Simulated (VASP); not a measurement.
Crystal: Al.

```xyz
1
Lattice="0.0000 2.0100 2.0100 2.0100 0.0000 2.0100 2.0100 2.0100 0.0000" Properties=species:S:1:pos:R:3 pbc="T T T"
Al    0.0000    0.0000    0.0000
```

```yaml
Program: VASP 6.6.1
Task: relaxation of cell and atoms
Functional: PBEsol
Dispersion: D3(BJ)
Potentials_or_basis: VASP PAW PBE potentials, release 64 (Al)
Cutoff: 500 eV
k_mesh: 18 × 18 × 18
Occupations: gaussian, width 0.1 eV
Spin: no spin polarisation
```

At the start: pressure -3.5 GPa; volume 16.24 Å³/atom.

Problem. How do energy, volume and symmetry change on relaxing?

Solution. Over 3 steps the energy falls by 7.7 meV/atom and the volume is 15.56 Å³/atom (-4.2 %); space group Fm-3m (No. 225, to 0.1 Å) before and after.

Step by step:
```tsv
step	energy change (eV)	largest force (eV/Å)	pressure (GPa)	volume (Å³)
1	0.0000	0.0000	-3.48	16.24
2	-0.0074	0.0000	0.80	15.43
3	-0.0077	0.0000	0.01	15.56
```

Final structure:
```
Al
1.0
     0.00000    1.98149    1.98149
     1.98149    0.00000    1.98149
     1.98149    1.98149    0.00000
Al
1
Direct
  0.00000 0.00000 0.00000
```

Caveat: the PAW data sets were made with another functional, which shifts forces and pressure a little.

The PBEsol+D3(BJ) cell relaxation behind this took 21 s on one MPI rank of Intel Xeon (Emerald Rapids). Command: `mpirun -np 1 vasp_std > vasp.out`. The host was shared with other jobs.
